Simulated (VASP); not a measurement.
Wanted: the native input for a VASP 6.6.1 run.

| Quantity | Value |
| --- | --- |
| Task | relaxation of cell and atoms |
| Functional | r2SCAN |
| Potentials or basis | VASP PAW PBE potentials, release 64 (K_sv, Mg, F) |
| Cutoff | 600 eV |
| k mesh | 6 × 6 × 6 |
| Occupations | gaussian, width 0.02 eV |
| Spin | no spin polarisation |
| Dipole correction | no |
| Further INCAR settings | ALGO = Normal; EDIFF = 1e-06; IBRION = 2; EDIFFG = -0.005; NSW = 70; ISIF = 3 |

Crystal: KMgF3.

```
CELL_PARAMETERS angstrom
4.05419 0.00000 0.00000
0.00000 4.05419 0.00000
0.00000 0.00000 4.05419
ATOMIC_POSITIONS crystal
K 0.50000 0.50000 0.50000
Mg 0.00000 0.00000 0.00000
F 0.50000 0.00000 0.00000
F 0.00000 0.50000 0.00000
F 0.00000 0.00000 0.50000
```

The input as run:

POSCAR

```
KMgF3
1.0
    4.0541864042      0.0000000000      0.0000000000
    0.0000000000      4.0541864042      0.0000000000
    0.0000000000      0.0000000000      4.0541864042
K Mg F
1 1 3
Direct
    0.5000000000      0.5000000000      0.5000000000
    0.0000000000      0.0000000000      0.0000000000
    0.5000000000      0.0000000000      0.0000000000
    0.0000000000      0.5000000000      0.0000000000
    0.0000000000      0.0000000000      0.5000000000
```

INCAR.step1

```
SYSTEM = KMgF3
PREC = Accurate ; ENCUT = 600
ISMEAR = 0 ; SIGMA = 0.02
LREAL = .FALSE. ; LASPH = .TRUE.
NELM = 80 ; GGA = PE
ALGO = Normal ; EDIFF = 1E-4
LWAVE = .TRUE. ; LCHARG = .FALSE.
```

INCAR.step2

```
SYSTEM = KMgF3
PREC = Accurate ; ENCUT = 600
EDIFF = 1E-6 ; ISMEAR = 0
SIGMA = 0.02 ; LREAL = .FALSE.
LASPH = .TRUE. ; NELM = 80
ALGO = Normal ; ISIF = 3
LWAVE = .FALSE. ; LCHARG = .FALSE.
METAGGA = R2SCAN ; LMIXTAU = .TRUE.
IBRION = 2 ; NSW = 70
EDIFFG = -0.005 ; ISTART = 1
```

KPOINTS

```
regular mesh
0
G
  6 6 6
  0 0 0
```

Potentials or basis: VASP PAW PBE potentials, release 64 (K_sv, Mg, F).

Launch:

```sh
$ cat potpaw_PBE.64/K_sv/POTCAR potpaw_PBE.64/Mg/POTCAR potpaw_PBE.64/F/POTCAR > POTCAR
$ cp INCAR.step1 INCAR
$ mpirun -np 1 vasp_std > vasp.out
$ cp INCAR.step2 INCAR
$ mpirun -np 1 vasp_std > vasp.out
```

Results of the run:

| Item | Value |
| --- | --- |
| Relaxed volume | 12.49 Å³/atom |
| Relaxed cell | a = 3.968 Å, b = 3.968 Å, c = 3.968 Å, α = 90.00°, β = 90.00°, γ = 90.00° |
| Space group after relaxing (to 0.1 Å) | Pm-3m (No. 221) |
| Energy gained by relaxing | 12.5 meV/atom |
| Ionic steps | 3 |
| Pressure after relaxing | 0.0 GPa |
| Band gap on the k mesh | 8.36 eV (least direct gap 8.68 eV) |

Caveat: the PAW data sets were made with another functional, which shifts forces and pressure a little.

Run time: 3.7 min on 1 thread of Intel(R) Xeon(R) Platinum 8375C CPU @ 2.90GHz (Ice Lake), on a shared host, peak memory 0.22 GiB.
